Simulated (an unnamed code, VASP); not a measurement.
**Two plane-wave programs on Ta2N**

INCAR

```
SYSTEM = Ta2N
  PREC = Accurate
  ENCUT = 520
  EDIFF = 1E-6
  ISMEAR = 0
  SIGMA = 0.15
  LREAL = .FALSE.
  LASPH = .TRUE.
  NELM = 80
  ALGO = Normal
  ISIF = 2
  LWAVE = .FALSE.
  LCHARG = .FALSE.
  GGA = PS
  NBANDS = 20
```

The input KPOINTS:

```
regular mesh
0
G
  18 18 10
  0 0 0
```

POSCAR

```
Ta2N
1.0
    3.0761709470      0.0000000000      0.0000000000
   -1.5380854735      2.6640421865      0.0000000000
    0.0000000000      0.0000000000      5.1202865413
Ta N
2 1
Direct
    0.6666666667      0.3333333333      0.7463700642
    0.3333333333      0.6666666667      0.2536299358
    0.0000000000      0.0000000000      0.0000000000
```

Input for the unnamed code:

```yaml
crystal:
  lattice:
    - [3.076170947, 0.0, 0.0]
    - [-1.5380854735, 2.6640421865, 0.0]
    - [0.0, 0.0, 5.1202865413]
  atoms:
    - { symbol: Ta, position: [0.6666666667, 0.3333333333, 0.7463700642] }
    - { symbol: Ta, position: [0.3333333333, 0.6666666667, 0.2536299358] }
    - { symbol: "N", position: [0.0, 0.0, 0.0] }
basis:
  ecutwfc: 520.0
kpoints:
  mp_grid: { grid: [18, 18, 10] }
hamiltonian:
  xc: pbesol
  pseudopotentials: { kind: paw, paw: { folder: soft_1 } }
scf:
  occupations: { method: gaussian, width: 0.15 }
output:
  forces: true
  stress: true
  eigenvalues: true
```

Alike in both runs: task single point; functional PBEsol; k mesh 18 × 18 × 10; occupations gaussian, width 0.15 eV; no spin polarisation.

|  | VASP | unnamed code |
| --- | --- | --- |
| version | VASP 6.6.1 | unnamed code |
| potentials or method | VASP PAW PBE potentials, release 64 (Ta_pv, N) | scalar-relativistic, plane waves, PAW |
| plane-wave cutoff (eV) | 520 | 520 |
| valence electrons in the cell | 27 | 31 |

The unnamed code gave:

- gap on the k mesh at the Fermi level (eV): none
- pressure (GPa): -15.3
- traceless stress, the component that is largest in VASP (GPa): -7.04
- rms of the force components (eV/Å): 0.015

Estimate VASP's values.

gap on the k mesh at the Fermi level (eV): none; pressure (GPa): -14.8; traceless stress, the component that is largest in VASP (GPa): -7.09; rms of the force components (eV/Å): 0.036.

VASP's potentials were made for PBE, not for PBEsol, and the unnamed code warns of the same on its side. Atom by atom the forces differ by 0.022 eV/Å (rms over components). A gap of «none» marks a metal or a gap that the smearing closes. With one functional, cell and mesh, what is left measures potentials, basis and numerics. VASP's potentials hold 27 valence electrons a cell and the unnamed code's 31, so a difference there can come from the potentials and not from the codes.

Neither program's run includes spin-orbit coupling.

How long it took:

- unnamed code: 4.8 s of wall time on 2 threads of an Intel Xeon 6975P-C (Granite Rapids), started by `dft run input.yaml --threads 2 --pin off --max-ram 4096MiB --backend cpu --events-out ev --progress --plain --runs-dir out`.

Each run was timed once on a shared host, so it is rough. A time includes anything else that the run computed. The unnamed code was a development build. These times show the scale of the cost.
